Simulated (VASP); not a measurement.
# B3Pd2 (Pm-3m) in VASP: relaxation of cell and atoms with PBE

Aim: the relaxation of cell and atoms of B3Pd2 with PBE.

Everything below comes from runs of VASP 6.6.1. Logs are shortened: lines on timing, memory, paths and dates and some standing lists are left out, and cuts for length are marked.

### 1 The cell of the first run

The structure is cubic, space group Pm-3m (No. 221). Conventional cell: a = 4.049 Å, b = 4.049 Å, c = 4.049 Å, α = 90.00°, β = 90.00°, γ = 90.00°. Within 2.7 Å of B (site symmetry 4/mmm) lie 2 Pd at 2.02 Å. Within 2.7 Å of Pd (site symmetry m-3m) lie 6 B at 2.02 Å. Within 3.8 Å of Pd (site symmetry m-3m) lie 12 B at 2.86 Å and 8 Pd at 3.51 Å.

The cell was generated, and may not be a known phase.

### 2 Relaxation of cell and atoms, PBE

The input, INCAR:

```
SYSTEM = B3Pd2
  ALGO = Normal
  EDIFF = 1E-7
  EDIFFG = -0.01
  ENCUT = 500
  GGA = PE
  GGA_COMPAT = .FALSE.
  IBRION = 2
  ISIF = 3
  ISMEAR = 0
  LASPH = .TRUE.
  LCHARG = .FALSE.
  LREAL = .FALSE.
  LWAVE = .FALSE.
  NELM = 120
  NELMIN = 4
  NSW = 100
  PREC = Accurate
  SIGMA = 0.1
```

The input, KPOINTS:

```
k-points
0
G
  10 10 10
  0 0 0
```

The input, POSCAR:

```
B3Pd2
1.0
    4.0486756078      0.0000000000      0.0000000000
    0.0000000000      4.0486756078      0.0000000000
    0.0000000000      0.0000000000      4.0486756078
B Pd
3 2
Direct
    0.5000000000      0.0000000000      0.0000000000
    0.0000000000      0.5000000000      0.0000000000
    0.0000000000      0.0000000000      0.5000000000
    0.0000000000      0.0000000000      0.0000000000
    0.5000000000      0.5000000000      0.5000000000
```

Potentials or basis: VASP PAW PBE potentials, release 64 (B, Pd).

Started as:

```console
cat potpaw_PBE.64/B/POTCAR potpaw_PBE.64/Pd/POTCAR > POTCAR
mpirun -np 1 vasp_std > vasp.out
```

OUTCAR:

```text
SYSTEM = B3Pd2
   EDIFF = 1E-7
   EDIFFG = -0.01
   ENCUT = 500
   GGA = PE
   IBRION = 2
   ISIF = 3
   ISMEAR = 0
   LASPH = .TRUE.
   LREAL = .FALSE.
   NELM = 120
   NELMIN = 4
   NSW = 100
   PREC = Accurate

 ion  position               nearest neighbor table
   1  0.500  0.000  0.000-   4 2.02   4 2.02
   2  0.000  0.500  0.000-   4 2.02   4 2.02
   3  0.000  0.000  0.500-   4 2.02   4 2.02
   4  0.000  0.000  0.000-   1 2.02   2 2.02   3 2.02   3 2.02   2 2.02   1 2.02
   5  0.500  0.500  0.500-

  LATTYP: Found a simple cubic cell.
 ALAT       =     4.0486756078

  Lattice vectors:

 A1 = (   4.0486756078,   0.0000000000,   0.0000000000)
 A2 = (   0.0000000000,   4.0486756078,   0.0000000000)
 A3 = (   0.0000000000,   0.0000000000,   4.0486756078)

Analysis of symmetry for initial positions (statically):
=====================================================================
 Subroutine PRICEL returns:
 Original cell was already a primitive cell.

 Routine SETGRP: Setting up the symmetry group for a
 simple cubic supercell.

 Subroutine GETGRP returns: Found 48 space group operations
 (whereof 48 operations were pure point group operations)
 out of a pool of 48 trial point group operations.

The static configuration has the point symmetry O_h .

Analysis of symmetry for dynamics (positions and initial velocities):
=====================================================================
 Subroutine PRICEL returns:
 Original cell was already a primitive cell.

 Routine SETGRP: Setting up the symmetry group for a
 simple cubic supercell.

 Subroutine GETGRP returns: Found 48 space group operations
 (whereof 48 operations were pure point group operations)
 out of a pool of 48 trial point group operations.

The dynamic configuration has the point symmetry O_h .

 Subroutine INISYM returns: Found 48 space group operations
 (whereof 48 operations are pure point group operations),
 and found     1 'primitive' translations

----------------------------------------------------------------------------------------

                                     Primitive cell

  volume of cell :      66.3650

  direct lattice vectors                    reciprocal lattice vectors
     4.048675608  0.000000000  0.000000000     0.246994350  0.000000000  0.000000000
     0.000000000  4.048675608  0.000000000     0.000000000  0.246994350  0.000000000
     0.000000000  0.000000000  4.048675608     0.000000000  0.000000000  0.246994350

  length of vectors
     4.048675608  4.048675608  4.048675608     0.246994350  0.246994350  0.246994350

  position of ions in fractional coordinates (direct lattice)
     0.500000000  0.000000000  0.000000000
     0.000000000  0.500000000  0.000000000
     0.000000000  0.000000000  0.500000000
     0.000000000  0.000000000  0.000000000
     0.500000000  0.500000000  0.500000000

  ion indices of the primitive-cell ions
   primitive index   ion index
                 1           1
                 2           2
                 3           3
                 4           4
                 5           5

----------------------------------------------------------------------------------------

 KPOINTS: k-points

Automatic generation of k-mesh.
 Grid dimensions read from file:
 generate k-points for:   10   10   10

 Generating k-lattice:

  Cartesian coordinates                     Fractional coordinates (reciprocal lattice)
     0.024699435  0.000000000  0.000000000     0.100000000  0.000000000  0.000000000
     0.000000000  0.024699435  0.000000000     0.000000000  0.100000000  0.000000000
     0.000000000  0.000000000  0.024699435     0.000000000  0.000000000  0.100000000

  Length of vectors
     0.024699435  0.024699435  0.024699435

  Shift w.r.t. Gamma in fractional coordinates (k-lattice)
     0.000000000  0.000000000  0.000000000

 Subroutine IBZKPT returns following result:
 ===========================================

 Found     56 irreducible k-points:

 Following reciprocal coordinates:
            Coordinates               Weight
  0.000000  0.000000  0.000000      1.000000
  0.100000  0.000000  0.000000      6.000000
  0.200000  0.000000  0.000000      6.000000
  0.300000  0.000000  0.000000      6.000000
  0.400000  0.000000  0.000000      6.000000
  0.500000  0.000000  0.000000      3.000000
[... 16 lines left out ...]
  0.200000  0.100000  0.100000     24.000000
  0.300000  0.100000  0.100000     24.000000
 [... further k-points ...]
   k-points           NKPTS =     56   k-points in BZ     NKDIM =     56   number of bands    NBANDS=     18
   number of dos      NEDOS =    301   number of ions     NIONS =      5
   total plane-waves  NPLWV =  27000
   dimension x,y,z NGX =    30 NGY =   30 NGZ =   30
   dimension x,y,z NGXF=    60 NGYF=   60 NGZF=   60
   ions per type =               3   2
   NGX,Y,Z   is equivalent  to a cutoff of  12.32, 12.32, 12.32 a.u.
   NGXF,Y,Z  is equivalent  to a cutoff of  24.64, 24.64, 24.64 a.u.
 SYSTEM =  B3Pd2
   PREC   = accura    normal or accurate (medium, high low for compatibility)
   ISTART =      0    job   : 0-new  1-cont  2-samecut
   ICHARG =      2    charge: 1-file 2-atom 10-const
   ISPIN  =      1    spin polarized calculation?
   LNONCOLLINEAR =      F non collinear calculations
   LSORBIT =      F    spin-orbit coupling
   LASPH  =      T    aspherical Exc in radial PAW
   ENCUT  =  500.0 eV  36.75 Ry    6.06 a.u.   7.38  7.38  7.38*2*pi/ulx,y,z
   NELM   =    120;   NELMIN=  4; NELMDL= -5     # of ELM steps
   EDIFF  = 0.1E-06   stopping-criterion for ELM
   LREAL  =      F    real-space projection
   EDIFFG = -.1E-01   stopping-criterion for IOM
   NSW    =    100    number of steps for IOM
   IBRION =      2    ionic relax: 0-MD 1-quasi-New 2-CG
   NFREE  =      1    steps in history (QN), initial steepest desc. (CG)
   ISIF   =      3    stress and relaxation
   ISYM   =      2    0-nonsym 1-usesym 2-fastsym
   POTIM  = 0.5000    time-step for ionic-motion
   TEBEG  =    0.0;   TEEND  =   0.0 temperature during run
   PSTRESS=    0.0 pullay stress
   NELECT =      29.0000    total number of electrons
   NUPDOWN=      -1.0000    fix difference up-down
   EMIN   =  10.00;   EMAX   =-10.00  energy-range for DOS
   EFERMI =   0.00;   METHOD = LEGACY
   ISMEAR =     0;   SIGMA  =   0.10  broadening in eV -4-tet -1-fermi 0-gaus
   EFERMI_NEDOS =   21; number of points for ismear=-14 and -15
   IALGO  =     38    algorithm
   IMIX   =      4    mixing-type and parameters
     AMIX     =   0.40;   BMIX     =  1.00
     AMIX_MAG =   1.60;   BMIX_MAG =  1.00
  volume/ion in A,a.u.               =      13.27        89.57
  Fermi-wavevector in a.u.,A,eV,Ry     =   1.242304  2.347614 20.998130  1.543319
  Thomas-Fermi vector in A             =   2.376664
   LORBIT       =      0    0 simple, 1 ext, 2 COOP (PROOUT), +10 PAW based schemes
   GGA     = PE    functional components
   LHFCALC =     F    Hartree Fock is set to
   AEXX    =    0.0000 exact exchange contribution
   IVDW    =     0    specifies the selected vdW correction
   LEPSILON=     F    determine dielectric tensor
   LRPA    =     F    only Hartree local field effects (RPA)
 conjugate gradient relaxation of ions
 non-spin polarized calculation
 Gauss-broadening in eV      SIGMA  =   0.10
  energy-cutoff  :      500.00
  volume of cell :       66.36
 maximum number of plane-waves:      1743
 NGX is ok and might be reduce to    30

 number of electron      28.9999992 magnetization

 Free energy of the ion-electron system (eV)
  ---------------------------------------------------
  ext. energy  EPLUGINS =         0.00000000
  ---------------------------------------------------
  free energy    TOTEN  =       -23.77507473 eV

  energy without entropy =      -23.76506505  energy(sigma->0) =      -23.77006989

 E-fermi :   6.4668     XC(G=0): -11.2727

 val. band max:        6.4403540055   @ k =   0.4000   0.4000   0.4000
 cond. band min:       6.4754274092   @ k =   0.4000   0.3000   0.3000
 fundamental gap:      0.0350734037
 Fermi energy:         6.4667890331

 k-point     1 :       0.0000    0.0000    0.0000
  band No.  band energies     occupation
      1      -4.3814      2.00000
      2      -1.8305      2.00000
      3      -1.8305      2.00000
      4       1.4566      2.00000
      5       1.4566      2.00000
      6       1.4566      2.00000
[... 10 lines left out ...]
     17       8.4358      0.00000
     18       8.4358      0.00000

 k-point     2 :       0.1000    0.0000    0.0000
  band No.  band energies     occupation
      1      -4.3009      2.00000
      2      -1.8144      2.00000
      3      -1.8117      2.00000
      4       1.3828      2.00000
      5       1.3828      2.00000
      6       1.4636      2.00000
[... 10 lines left out ...]
     17       8.4419      0.00000
     18       8.5291      0.00000

 k-point     3 :       0.2000    0.0000    0.0000
  band No.  band energies     occupation
      1      -4.0684      2.00000
      2      -1.7712      2.00000
      3      -1.7587      2.00000
      4       1.2099      2.00000
      5       1.2099      2.00000
      6       1.4819      2.00000
[... 10 lines left out ...]
     17       8.6318      0.00000
     18       8.6318      0.00000

 k-point     4 :       0.3000    0.0000    0.0000
  band No.  band energies     occupation
      1      -3.7186      2.00000
      2      -1.7159      2.00000
      3      -1.6778      2.00000
      4       0.8749      2.00000
      5       1.0259      2.00000
      6       1.0259      2.00000
[... 10 lines left out ...]
     17       8.6904      0.00000
     18       8.6970      0.00000

 k-point     5 :       0.4000    0.0000    0.0000
  band No.  band energies     occupation
      1      -3.3482      2.00000
      2      -1.6693      2.00000
      3      -1.5696      2.00000
      4      -0.0041      2.00000
      5       0.8942      2.00000
      6       0.8942      2.00000
[... 10 lines left out ...]
     17       8.5405      0.00000
     18       8.5405      0.00000

 k-point     6 :       0.5000    0.0000    0.0000
  band No.  band energies     occupation
      1      -3.1701      2.00000
      2      -1.6511      2.00000
      3      -1.4862      2.00000
      4      -0.4018      2.00000
      5       0.8471      2.00000
      6       0.8471      2.00000
[... 10 lines left out ...]
     17       8.4333      0.00000
     18       8.4333      0.00000

 k-point     7 :       0.1000    0.1000    0.0000
  band No.  band energies     occupation
      1      -4.2207      2.00000
      2      -1.7980      2.00000
      3      -1.7924      2.00000
      4       1.2923      2.00000
      5       1.3815      2.00000
      6       1.3906      2.00000
[... 10 lines left out ...]
     17       8.5332      0.00000
     18       8.5906      0.00000

 k-point     8 :       0.2000    0.1000    0.0000
  band No.  band energies     occupation
      1      -3.9889      2.00000
      2      -1.7561      2.00000
      3      -1.7355      2.00000
      4       1.0746      2.00000
      5       1.2064      2.00000
      6       1.3944      2.00000
[... 10 lines left out ...]
     17       8.6796      0.00000
     18       8.7340      0.00000
[... 229 lines left out ...]
     17       7.6966      0.00000
     18       9.6806      0.00000

 k-point    20 :       0.5000    0.4000    0.0000
  band No.  band energies     occupation
      1      -2.4288      2.00000
      2      -1.0168      2.00000
      3      -0.7540      2.00000
      4      -0.4050      2.00000
      5      -0.0796      2.00000
      6       0.5845      2.00000
[... 10 lines left out ...]
     17       7.4816      0.00000
     18       9.7168      0.00000

 k-point    21 :       0.5000    0.5000    0.0000
  band No.  band energies     occupation
      1      -2.3614      2.00000
      2      -0.5699      2.00000
      3      -0.4862      2.00000
      4      -0.3558      2.00000
      5      -0.3558      2.00000
      6      -0.1121      2.00000
[... 10 lines left out ...]
     17       7.3420      0.00000
     18       9.9107      0.00000

 k-point    22 :       0.1000    0.1000    0.1000
  band No.  band energies     occupation
      1      -4.1406      2.00000
      2      -1.7770      2.00000
      3      -1.7770      2.00000
      4       1.2828      2.00000
      5       1.2981      2.00000
      6       1.2981      2.00000
[... 10 lines left out ...]
     17       8.5410      0.00000
     18       8.7258      0.00000

 k-point    23 :       0.2000    0.1000    0.1000
  band No.  band energies     occupation
      1      -3.9092      2.00000
      2      -1.7359      2.00000
      3      -1.7172      2.00000
      4       1.0403      2.00000
      5       1.1072      2.00000
      6       1.2952      2.00000
[... 10 lines left out ...]
     17       8.7388      0.00000
     18       8.8608      0.00000

 k-point    24 :       0.3000    0.1000    0.1000
  band No.  band energies     occupation
      1      -3.5620      2.00000
      2      -1.6828      2.00000
      3      -1.6231      2.00000
      4       0.6515      2.00000
      5       0.9076      2.00000
      6       1.2379      2.00000
[... 10 lines left out ...]
     17       8.7959      0.00000
     18       9.0073      0.00000

 [... further k-points ...]

------------------------ aborting loop because EDIFF is reached ----------------------------------------

  FORCE on cell =-STRESS in cart. coord.  units (eV):
  Direction    XX          YY          ZZ          XY          YZ          ZX
  --------------------------------------------------------------------------------------
  -------------------------------------------------------------------------------------
  Total       -0.0199251     -0.0199251     -0.0199251      0.0000000      0.0000000      0.0000000
  in kB       -0.4810306     -0.4810306     -0.4810306      0.0000000      0.0000000      0.0000000
  external PRESSURE =      -0.4810306 kB  Pullay stress =       0.0000000 kB

 VOLUME and BASIS-vectors are now :
 -----------------------------------------------------------------------------
  energy-cutoff  :      500.00
  volume of cell :       66.36
      direct lattice vectors                 reciprocal lattice vectors
     4.048675608  0.000000000  0.000000000     0.246994350  0.000000000  0.000000000
     0.000000000  4.048675608  0.000000000     0.000000000  0.246994350  0.000000000
     0.000000000  0.000000000  4.048675608     0.000000000  0.000000000  0.246994350

 POSITION                                       TOTAL-FORCE (eV/Angst)
 -----------------------------------------------------------------------------------
      2.02434      0.00000      0.00000         0.000000      0.000000      0.000000
      0.00000      2.02434      0.00000         0.000000      0.000000      0.000000
      0.00000      0.00000      2.02434         0.000000      0.000000      0.000000
      0.00000      0.00000      0.00000         0.000000      0.000000      0.000000
      2.02434      2.02434      2.02434         0.000000      0.000000      0.000000
 -----------------------------------------------------------------------------------
    total drift:                                0.000000      0.000000      0.000000

  FREE ENERGIE OF THE ION-ELECTRON SYSTEM (eV)
  ---------------------------------------------------
  free  energy   TOTEN  =       -23.7750747346 eV

  energy  without entropy=      -23.7650650452  energy(sigma->0) =      -23.77006989

 reached required accuracy - stopping structural energy minimisation
```

Wall time 87 s (1 thread of Intel Xeon 8481C, shared host); peak memory 0.2 GiB.

Results:

- Free energy: -23.7751 eV
- Pressure after relaxing: 0.0 GPa
- Band gap on the k mesh: zero (an odd number of electrons rules out a gap without spin polarisation)

Final structure:
```cif
data_structure
_symmetry_space_group_name_H-M 'P 1'
_symmetry_Int_Tables_number 1
_cell_length_a 4.0487
_cell_length_b 4.0487
_cell_length_c 4.0487
_cell_angle_alpha 90.000
_cell_angle_beta 90.000
_cell_angle_gamma 90.000
_cell_volume 66.36
loop_
_atom_site_label
_atom_site_type_symbol
_atom_site_fract_x
_atom_site_fract_y
_atom_site_fract_z
_atom_site_occupancy
B1 B 0.50000 0.00000 0.00000 1
B2 B 0.00000 0.50000 0.00000 1
B3 B 0.00000 0.00000 0.50000 1
Pd1 Pd 0.00000 0.00000 0.00000 1
Pd2 Pd 0.50000 0.50000 0.50000 1
```

Caveat: the relaxation stopped at its first step, so nothing moved; an odd number of electrons without spin polarisation forces a metal; a magnetic or distorted state may lie lower.

The gap in the log of VASP goes by the Fermi energy; the results here count the filled bands.